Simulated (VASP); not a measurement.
Set up this calculation in VASP 6.6.1, as the native input.

- Task: relaxation of cell and atoms
- Functional: PBE
- Potentials or basis: VASP PAW PBE potentials, release 64 (Ca_sv, Sc_sv, C)
- Cutoff: 600 eV
- k mesh: 4 × 4 × 4
- Occupations: gaussian, width 0.1 eV
- Spin: no spin polarisation
- Dipole correction: no
- Further INCAR settings: ALGO = Normal; EDIFF = 1e-07; IBRION = 2; EDIFFG = -0.04; NSW = 90; ISIF = 3

The structure of CaScC3 lies in POSCAR:

```
CaScC3
1.0
    4.1129316500      0.0000000000      0.0000000000
    0.0000000000      4.1129316500      0.0000000000
    0.0000000000      0.0000000000      4.1129316500
Ca Sc C
1 1 3
Direct
    0.5000000000      0.5000000000      0.5000000000
    0.0000000000      0.0000000000      0.0000000000
    0.5000000000      0.0000000000      0.0000000000
    0.0000000000      0.5000000000      0.0000000000
    0.0000000000      0.0000000000      0.5000000000
```

The cell was generated, and may not be a known phase.

The input as run:

INCAR

```
SYSTEM = CaScC3
  ALGO = Normal
  EDIFF = 1E-7
  EDIFFG = -0.04
  ENCUT = 600
  GGA = PE
  GGA_COMPAT = .False.
  IBRION = 2
  ISIF = 3
  ISMEAR = 0
  LASPH = .True.
  LCHARG = .False.
  LREAL = .False.
  LWAVE = .False.
  NELM = 120
  NELMIN = 4
  NSW = 90
  PREC = Accurate
  SIGMA = 0.1
```

KPOINTS

```
k-points
0
Gamma
  4 4 4
  0 0 0
```

Potentials or basis: VASP PAW PBE potentials, release 64 (Ca_sv, Sc_sv, C).

Run with:

```sh
$ cat potpaw_PBE.64/Ca_sv/POTCAR potpaw_PBE.64/Sc_sv/POTCAR potpaw_PBE.64/C/POTCAR > POTCAR
$ mpirun -np 1 vasp_std > vasp.out
```

Results of the run:

```
Relaxed volume                        : 15.50 Å³/atom
Relaxed cell                          : a = 4.264 Å, b = 4.264 Å, c = 4.264 Å, α = 90.00°, β = 90.00°, γ = 90.00°
Space group after relaxing (to 0.1 Å) : Pm-3m (No. 221)
Energy gained by relaxing             : 49.8 meV/atom
Ionic steps                           : 3
Pressure after relaxing               : 0.0 GPa
Band gap on the k mesh                : zero (an odd number of electrons rules out a gap without spin polarisation)
```

Caveat: the k points lie up to 0.37 Å⁻¹ apart in the final cell, too coarse for converged energies and pressures of a metal; an odd number of electrons without spin polarisation forces a metal; a magnetic or distorted state may lie lower.

Wall time 73 s on 1 thread of Intel Xeon 8481C, on a shared host, peak memory 0.22 GiB.
